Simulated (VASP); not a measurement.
Input of a VASP 6.6.1 run:

The input INCAR:

```
SYSTEM = Be
ALGO = Normal
EDIFF = 1E-8
ENCUT = 520
GGA = PE
GGA_COMPAT = .False.
ISIF = 2
ISMEAR = -1
LASPH = .True.
LCHARG = .False.
LEFG = .True.
LREAL = .False.
LWAVE = .False.
NBANDS = 7
NELM = 120
PREC = Accurate
SIGMA = 0.05
```

The input KPOINTS:

```
k-points
0
Gamma
  20 20 20
  0 0 0
```

File POSCAR:

```
Be
1.0
   -1.2583454987      1.2583454987      1.2583454987
    1.2583454987     -1.2583454987      1.2583454987
    1.2583454987      1.2583454987     -1.2583454987
Be
1
Direct
    0.0000000000      0.0000000000      0.0000000000
```

Potentials or basis: VASP PAW PBE potentials, release 64 (Be).

The run is started by

```sh
$ cat potpaw_PBE.64/Be/POTCAR > POTCAR
$ mpirun -np 1 vasp_std > vasp.out
```

(1) Predict the band gap on the k mesh.

(2) Predict the pressure.

Answers

(1) zero (bands 1 and 2 overlap by 5.20 eV).

(2) -2.2 GPa.

The VASP run behind this took 8.5 s on one MPI rank of Intel Xeon Platinum 8259CL (Skylake/Cascade Lake). The host was shared, so the time is rough.
